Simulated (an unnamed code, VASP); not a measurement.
C in VASP and in the unnamed code

```xyz
8
Lattice="0.0000 -4.2535 0.0000 -2.4558 -2.1268 -3.5618 2.4558 -2.1268 -3.5618" Properties=species:S:1:pos:R:3 pbc="T T T"
C     0.0707   -5.6005   -3.5618
C     0.0000   -3.5444    0.0000
C    -1.2279   -3.5444   -3.5618
C     1.2279   -3.5444   -3.5618
C     0.0000   -2.8358   -3.5618
C     2.4558   -2.8358   -3.5618
C    -1.2279   -4.9626   -3.5618
C     1.2279   -4.9626   -3.5618
```

Alike in both runs: task single point; functional r2SCAN; k mesh 8 × 8 × 8; occupations gaussian, width 0.05 eV; no spin polarisation.

|  | VASP | unnamed code |
| --- | --- | --- |
| version | VASP 6.6.1 | unnamed code |
| potentials or method | VASP PAW PBE potentials, release 64 (C) | scalar-relativistic, plane waves, PAW |
| plane-wave cutoff (eV) | 520 | 500 |
| valence electrons in the cell | 32 | 32 |

|  | VASP | unnamed code | unnamed code less VASP |
| --- | --- | --- | --- |
| gap on the k mesh at the Fermi level (eV) | 0.14 | 0.14 | -0.001 |
| least direct gap on the mesh (eV) | 0.35 | 0.35 | 0.000 |
| pressure (GPa) | 1.9 | 1.3 | -0.63 |
| traceless stress, the component that is largest in VASP (GPa) | 2.94 | 2.52 | -0.422 |
| rms of the force components (eV/Å) | 1.695 | 1.689 | -0.0064 |

VASP's potentials were made for PBE, not for r2SCAN. Atom by atom the forces differ by 0.009 eV/Å (rms over components).

Run times:

|  | VASP | unnamed code |
| --- | --- | --- |
| wall time | not given | 40 s |
| run on | 1 core | 1 thread |
| processor | virtual AMD Turin | Intel Xeon at 2.7 GHz |
| launch command | `mpirun -np 1 vasp_std > vasp.out` | `dft run input.yaml --threads 1 --pin off --max-ram 2560MiB --backend cpu --events-out ev --progress --plain --runs-dir out` |

Each run was timed once on a shared host, so it is rough. A run may also have computed things that aren't shown. The unnamed code was a development build. These times show the scale of the cost.
